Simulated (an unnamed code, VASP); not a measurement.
One calculation of Al, two programs

POSCAR

```
Al
1.0
    0.0000000000      2.1987440765      1.7150203797
    2.1987440765      0.0000000000      1.7150203797
    2.1987440765      2.1987440765      0.0000000000
Al
1
Direct
    0.0000000000      0.0000000000      0.0000000000
```

The input INCAR.step1:

```
  PREC = Accurate
  ENCUT = 520
  ISMEAR = 0
  SIGMA = 0.15
  LREAL = False
  LASPH = True
  NELM = 100
  NBANDS = 8
  GGA = PE
  ALGO = Normal
  EDIFF = 1E-4
  LWAVE = True
  LCHARG = False
```

Contents of INCAR.step2:

```
  PREC = Accurate
  ENCUT = 520
  EDIFF = 1E-6
  ISMEAR = 0
  SIGMA = 0.15
  LREAL = False
  LASPH = True
  NELM = 100
  ALGO = Normal
  ISIF = 2
  LWAVE = False
  LCHARG = False
  METAGGA = R2SCAN
  LMIXTAU = True
  NBANDS = 8
  ISTART = 1
```

KPOINTS

```
regular mesh
0
Gamma
  22 22 22
```

Input for the unnamed code:

```yaml
crystal:
  lattice:
    - [0.0, 2.1987440765, 1.7150203797]
    - [2.1987440765, 0.0, 1.7150203797]
    - [2.1987440765, 2.1987440765, 0.0]
  atoms:
    - { symbol: Al, position: [0.0, 0.0, 0.0] }
basis:
  ecutwfc: 500
kpoints:
  mp_grid: { grid: [22, 22, 22] }
hamiltonian:
  xc: r2scan
scf:
  occupations: { method: gaussian, width: 0.15 }
output:
  forces: true
  stress: true
  eigenvalues: true
```

Alike in both runs: task single point; functional r2SCAN; k mesh 22 × 22 × 22; occupations gaussian, width 0.15 eV; no spin polarisation.

```csv
,VASP,unnamed code
version,VASP 6.6.1,unnamed code
potentials or method,"VASP PAW PBE potentials, release 64 (Al)","scalar-relativistic, plane waves, PAW"
plane-wave cutoff (eV),520,500
valence electrons in the cell,3,3
```

The unnamed code gave:

- gap on the k mesh at the Fermi level (eV): none
- pressure (GPa): -2.0
- traceless stress, the component that is largest in VASP (GPa): 3.17

Problem. Which values does VASP return?

Solution. gap on the k mesh at the Fermi level (eV): none; pressure (GPa): -2.2; traceless stress, the component that is largest in VASP (GPa): 3.17.

VASP's potentials were made for PBE, not for r2SCAN. A gap of «none» marks a metal or a gap that the smearing closes.

Cost of the runs:

|  | unnamed code | VASP |
| --- | --- | --- |
| wall time | 15 s | not given |
| run on | 1 thread | 1 core |
| processor | AMD EPYC 7R43 (Zen 3) | Intel Xeon Platinum 8559C (Emerald Rapids) |
| launch command | `dft run input.yaml --threads 1 --pin off --max-ram 2560MiB --backend cpu --events-out ev --progress --plain --runs-dir out` | `mpirun -np 1 vasp_std > vasp.out` |

Each time is that of a single run on a host shared with other jobs, which can slow it. A run may also have computed things that aren't shown. The unnamed code was a development build.
